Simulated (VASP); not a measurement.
Runs of VASP 6.6.1 on LuAlAs2. Symmetry: P4/mmm, No. 123, tetragonal system. Conventional cell: a = 3.883 Å, b = 3.883 Å, c = 5.620 Å, α = 90.00°, β = 90.00°, γ = 90.00°. Al (site symmetry 4/mmm) has 6 As at 2.75 to 2.81 Å within 3.6 Å. Within 3.6 Å of As (site symmetry 4/mmm) lie 4 Lu at 2.75 Å and 2 Al at 2.81 Å. Within 3.6 Å of As (site symmetry 4/mmm) lie 4 Al at 2.75 Å and 2 Lu at 2.81 Å. Within 3.6 Å of Lu (site symmetry 4/mmm) lie 6 As at 2.75 to 2.81 Å. 

```csv
k mesh,smearing,gap on the mesh (eV),pressure (GPa)
"4 × 4 × 4, shifted",fermi-dirac 0.02 eV,none,(a)
4 × 4 × 4,methfessel-paxton 0.2 eV,none,-1.3
8 × 8 × 1,fermi-dirac 0.02 eV,none,2.7
4 × 4 × 4,fermi-dirac 0.02 eV,none,-1.2
4 × 4 × 4,methfessel-paxton 0.001 eV,none,-1.2
```

Alike in all rows: task single point; level PBEsol; potentials or basis VASP PAW PBE potentials, release 64 (Al, As, Lu); no spin polarisation; cell as given; cutoff (eV) 600.

Task: Estimate the missing entries.

Result: (a) -1.7.

Caveats: all runs use coarse meshes; the PAW data sets were made with another functional, which shifts forces and pressure a little; spin-orbit coupling is left out, which moves the levels of the heavy elements; semilocal functionals underestimate gaps, and a narrow one can read as zero (at least some runs).

A k mesh can miss the band edges, and the runs leave out spin-orbit coupling on As, Lu.

A gap of «none» marks levels without a gap at the run's occupations.

Run times: 5 timed runs behind this (PBEsol single point; inputs of 4 atoms) took 24 to 87 s of wall time each (median 40 s), on one MPI rank of Intel Xeon (Emerald Rapids) or Intel Xeon 8481C. Launch command: `mpirun -np 1 vasp_std > vasp.out`. The hosts were shared with other jobs.
